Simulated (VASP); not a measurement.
# Ra2H4 in VASP: single point with PBE

Aim: the single point of Ra2H4 with PBE.

All numbers are computed with VASP 6.6.1; they aren't measurements. Logs are shortened: lines on timing, memory, paths and dates and some standing lists are left out, and cuts for length are marked.

## Step 1: The cell of the first run

The cell holds a molecule in a box, 6 atoms: a = 11.940 Å, b = 11.230 Å, c = 15.230 Å, α = 90.00°, β = 90.00°, γ = 90.00°.

## Step 2: Single point, PBE

Contents of INCAR:

```
  PREC = Accurate
  ENCUT = 400
  EDIFF = 1E-6
  ISMEAR = 0
  SIGMA = 0.01
  LREAL = F
  LASPH = T
  NELM = 120
  ALGO = Normal
  ISIF = 2
  LWAVE = F
  LCHARG = F
  GGA = PE
  NBANDS = 21
  GGA_COMPAT = F
  NELMDL = -8
```

Contents of KPOINTS:

```
Automatic mesh
0
Gamma
  1 1 1
```

Contents of POSCAR:

```
RaH2
1.0
   11.9400000000      0.0000000000      0.0000000000
    0.0000000000     11.2300000000      0.0000000000
    0.0000000000      0.0000000000     15.2300000000
Ra H
2 4
Direct
    0.4999413700      0.5926117500      0.6380512100
    0.4999413700      0.5926117500      0.3620164100
    0.6229983200      0.5989252000      0.5000341400
    0.3768844200      0.5989252000      0.5000341400
    0.4999413700      0.4007123800      0.7045988200
    0.4999413700      0.4007123800      0.2954694700
```

Potentials or basis: VASP PAW PBE potentials, release 64 (Ra_sv, H).

Run with:

```console
cat potpaw_PBE.64/Ra_sv/POTCAR potpaw_PBE.64/H/POTCAR > POTCAR
mpirun -np 1 vasp_gam > vasp.out
```

OUTCAR:

```text
PREC = Accurate
   ENCUT = 400
   EDIFF = 1E-6
   ISMEAR = 0
   LREAL = F
   LASPH = T
   NELM = 120
   ISIF = 2
   GGA = PE
   NELMDL = -8

 ion  position               nearest neighbor table
   1  0.500  0.593  0.638-
   2  0.500  0.593  0.362-
   3  0.623  0.599  0.500-
   4  0.377  0.599  0.500-
   5  0.500  0.401  0.705-
   6  0.500  0.401  0.295-

  LATTYP: Found a simple orthorhombic cell.
 ALAT       =    11.2300000000
 B/A-ratio  =     1.0632235085
 C/A-ratio  =     1.3561887801

  Lattice vectors:

 A1 = (   0.0000000000, -11.2300000000,   0.0000000000)
 A2 = (  11.9400000000,   0.0000000000,   0.0000000000)
 A3 = (   0.0000000000,   0.0000000000,  15.2300000000)

Analysis of symmetry for initial positions (statically):
=====================================================================
 Subroutine PRICEL returns:
 Original cell was already a primitive cell.

 Routine SETGRP: Setting up the symmetry group for a
 simple orthorhombic supercell.

 Subroutine GETGRP returns: Found  4 space group operations
 (whereof  1 operations were pure point group operations)
 out of a pool of  8 trial point group operations.

The static configuration has the point symmetry C_1 .
 The point group associated with its full space group is C_2v.

Analysis of symmetry for dynamics (positions and initial velocities):
=====================================================================
 Subroutine PRICEL returns:
 Original cell was already a primitive cell.

 Routine SETGRP: Setting up the symmetry group for a
 simple orthorhombic supercell.

 Subroutine GETGRP returns: Found  4 space group operations
 (whereof  1 operations were pure point group operations)
 out of a pool of  8 trial point group operations.

The dynamic configuration has the point symmetry C_1 .
 The point group associated with its full space group is C_2v.

 Subroutine INISYM returns: Found  4 space group operations
 (whereof  1 operations are pure point group operations),
 and found     1 'primitive' translations

----------------------------------------------------------------------------------------

                                     Primitive cell

  volume of cell :    2042.1328

  direct lattice vectors                    reciprocal lattice vectors
    11.940000000  0.000000000  0.000000000     0.083752094  0.000000000  0.000000000
     0.000000000 11.230000000  0.000000000     0.000000000  0.089047195  0.000000000
     0.000000000  0.000000000 15.230000000     0.000000000  0.000000000  0.065659882

  length of vectors
    11.940000000 11.230000000 15.230000000     0.083752094  0.089047195  0.065659882

  position of ions in fractional coordinates (direct lattice)
     0.499941370  0.592611750  0.638051210
     0.499941370  0.592611750  0.362016410
     0.622998320  0.598925200  0.500034140
     0.376884420  0.598925200  0.500034140
     0.499941370  0.400712380  0.704598820
     0.499941370  0.400712380  0.295469470

  ion indices of the primitive-cell ions
   primitive index   ion index
                 1           1
                 2           2
                 3           3
                 4           4
                 5           5
                 6           6

----------------------------------------------------------------------------------------

 KPOINTS: Automatic mesh

Automatic generation of k-mesh.
 Grid dimensions read from file:
 generate k-points for:    1    1    1

 Generating k-lattice:

  Cartesian coordinates                     Fractional coordinates (reciprocal lattice)
     0.083752094  0.000000000  0.000000000     1.000000000  0.000000000  0.000000000
     0.000000000  0.089047195  0.000000000     0.000000000  1.000000000  0.000000000
     0.000000000  0.000000000  0.065659882     0.000000000  0.000000000  1.000000000

  Length of vectors
     0.083752094  0.089047195  0.065659882

  Shift w.r.t. Gamma in fractional coordinates (k-lattice)
     0.000000000  0.000000000  0.000000000

 Subroutine IBZKPT returns following result:
 ===========================================

 Found      1 irreducible k-points:

 Following reciprocal coordinates:
            Coordinates               Weight
  0.000000  0.000000  0.000000      1.000000
   k-points           NKPTS =      1   k-points in BZ     NKDIM =      1   number of bands    NBANDS=     21
   number of dos      NEDOS =    301   number of ions     NIONS =      6
   total plane-waves  NPLWV = 640000
   dimension x,y,z NGX =    80 NGY =   80 NGZ =  100
   dimension x,y,z NGXF=   160 NGYF=  160 NGZF=  200
   ions per type =               2   4
   NGX,Y,Z   is equivalent  to a cutoff of  11.14, 11.84, 10.92 a.u.
   NGXF,Y,Z  is equivalent  to a cutoff of  22.28, 23.69, 21.83 a.u.
 SYSTEM =  unknown system
   PREC   = accura    normal or accurate (medium, high low for compatibility)
   ISTART =      0    job   : 0-new  1-cont  2-samecut
   ICHARG =      2    charge: 1-file 2-atom 10-const
   ISPIN  =      1    spin polarized calculation?
   LNONCOLLINEAR =      F non collinear calculations
   LSORBIT =      F    spin-orbit coupling
   LASPH  =      T    aspherical Exc in radial PAW
   ENCUT  =  400.0 eV  29.40 Ry    5.42 a.u.  19.47 18.31 24.84*2*pi/ulx,y,z
   NELM   =    120;   NELMIN=  2; NELMDL= -8     # of ELM steps
   EDIFF  = 0.1E-05   stopping-criterion for ELM
   LREAL  =      F    real-space projection
   EDIFFG = 0.1E-04   stopping-criterion for IOM
   NSW    =      0    number of steps for IOM
   IBRION =     -1    ionic relax: 0-MD 1-quasi-New 2-CG
   NFREE  =      0    steps in history (QN), initial steepest desc. (CG)
   ISIF   =      2    stress and relaxation
   ISYM   =      2    0-nonsym 1-usesym 2-fastsym
   POTIM  = 0.5000    time-step for ionic-motion
   TEBEG  =    0.0;   TEEND  =   0.0 temperature during run
   PSTRESS=    0.0 pullay stress
   NELECT =      24.0000    total number of electrons
   NUPDOWN=      -1.0000    fix difference up-down
   EMIN   =  10.00;   EMAX   =-10.00  energy-range for DOS
   EFERMI =   0.00;   METHOD = LEGACY
   ISMEAR =     0;   SIGMA  =   0.01  broadening in eV -4-tet -1-fermi 0-gaus
   EFERMI_NEDOS =   21; number of points for ismear=-14 and -15
   IALGO  =     38    algorithm
   IMIX   =      4    mixing-type and parameters
     AMIX     =   0.40;   BMIX     =  1.00
     AMIX_MAG =   1.60;   BMIX_MAG =  1.00
  volume/ion in A,a.u.               =     340.36      2296.83
  Fermi-wavevector in a.u.,A,eV,Ry     =   0.372206  0.703368  1.884919  0.138538
  Thomas-Fermi vector in A             =   1.300906
   LORBIT       =      0    0 simple, 1 ext, 2 COOP (PROOUT), +10 PAW based schemes
   GGA     = PE    functional components
   LHFCALC =     F    Hartree Fock is set to
   AEXX    =    0.0000 exact exchange contribution
   IVDW    =     0    specifies the selected vdW correction
   LEPSILON=     F    determine dielectric tensor
   LRPA    =     F    only Hartree local field effects (RPA)
 non-spin polarized calculation
 Gauss-broadening in eV      SIGMA  =   0.01
  energy-cutoff  :      400.00
  volume of cell :     2042.13
 maximum number of plane-waves:     18582
 NGX is ok and might be reduce to    80
   NGX = 39   NGY = 37   NGZ = 49

 number of electron      23.9999999 magnetization

 Free energy of the ion-electron system (eV)
  ---------------------------------------------------
  ext. energy  EPLUGINS =         0.00000000
  ---------------------------------------------------
  free energy    TOTEN  =       -14.25087726 eV

  energy without entropy =      -14.25087726  energy(sigma->0) =      -14.25087726

 E-fermi :  -3.5228     XC(G=0):  -1.2387

 val. band max:       -3.6527341162   @ k =   0.0000   0.0000   0.0000
 cond. band min:      -1.2795997178   @ k =   0.0000   0.0000   0.0000
 fundamental gap:      2.3731343984
 Fermi energy:        -3.5228001693

 k-point     1 :       0.0000    0.0000    0.0000
  band No.  band energies     occupation
      1     -33.2902      2.00000
      2     -33.2761      2.00000
      3     -15.2832      2.00000
      4     -15.1675      2.00000
      5     -15.0928      2.00000
      6     -15.0790      2.00000
[... 13 lines left out ...]
     20      -0.0594      0.00000
     21       0.0346      0.00000

------------------------ aborting loop because EDIFF is reached ----------------------------------------

  FORCE on cell =-STRESS in cart. coord.  units (eV):
  Direction    XX          YY          ZZ          XY          YZ          ZX
  --------------------------------------------------------------------------------------
  -------------------------------------------------------------------------------------
  Total       -0.3769165     -0.7843649     -1.0055345      0.0000000      0.0000000      0.0000000
  in kB       -0.2957139     -0.6153819     -0.7889030      0.0000000      0.0000000      0.0000000
  external PRESSURE =      -0.5666663 kB  Pullay stress =       0.0000000 kB

 VOLUME and BASIS-vectors are now :
 -----------------------------------------------------------------------------
  energy-cutoff  :      400.00
  volume of cell :     2042.13
      direct lattice vectors                 reciprocal lattice vectors
    11.940000000  0.000000000  0.000000000     0.083752094  0.000000000  0.000000000
     0.000000000 11.230000000  0.000000000     0.000000000  0.089047195  0.000000000
     0.000000000  0.000000000 15.230000000     0.000000000  0.000000000  0.065659882

 POSITION                                       TOTAL-FORCE (eV/Angst)
 -----------------------------------------------------------------------------------
      5.96930      6.65503      9.71752        -0.000000      0.021539     -0.116662
      5.96930      6.65503      5.51351        -0.000000      0.021539      0.116662
      7.43860      6.72593      7.61552        -0.046995     -0.052451      0.000000
      4.50000      6.72593      7.61552         0.046995     -0.052451      0.000000
      5.96930      4.50000     10.73104         0.000000      0.030912     -0.053653
      5.96930      4.50000      4.50000         0.000000      0.030912      0.053653
 -----------------------------------------------------------------------------------
    total drift:                                0.000001     -0.000155     -0.000983

  FREE ENERGIE OF THE ION-ELECTRON SYSTEM (eV)
  ---------------------------------------------------
  free  energy   TOTEN  =       -14.2508772621 eV

  energy  without entropy=      -14.2508772621  energy(sigma->0) =      -14.25087726
```

Wall time 3.7 min (1 thread of Intel Xeon Platinum 8259CL at 2.50GHz (Skylake/Cascade Lake), shared host); peak memory 1.1 GiB.

What came out:

```yaml
Free_energy: -14.2509 eV
Largest_force: 0.119 eV/Å
Gap_between_the_frontier_levels: 2.37 eV
```

Forces in eV/Å, atoms in the order of the input:
```
Ra   0.000  0.022 -0.117
Ra   0.000  0.022  0.117
H   -0.047 -0.052  0.000
H    0.047 -0.052  0.000
H    0.000  0.031 -0.054
H    0.000  0.031  0.054
```

Levels at points of the mesh, in eV from the valence-band top:
```csv
k point,band 8,band 9,band 10,band 11,band 12,band 13,band 14,band 15,band 16,band 17
"(0.00, 0.00, 0.00)",-11.11,-1.56,-1.07,-0.10,0.00,2.37,2.52,2.93,3.23,3.24
```

Caveat: spin-orbit coupling is left out, which moves the levels of the heavy elements.
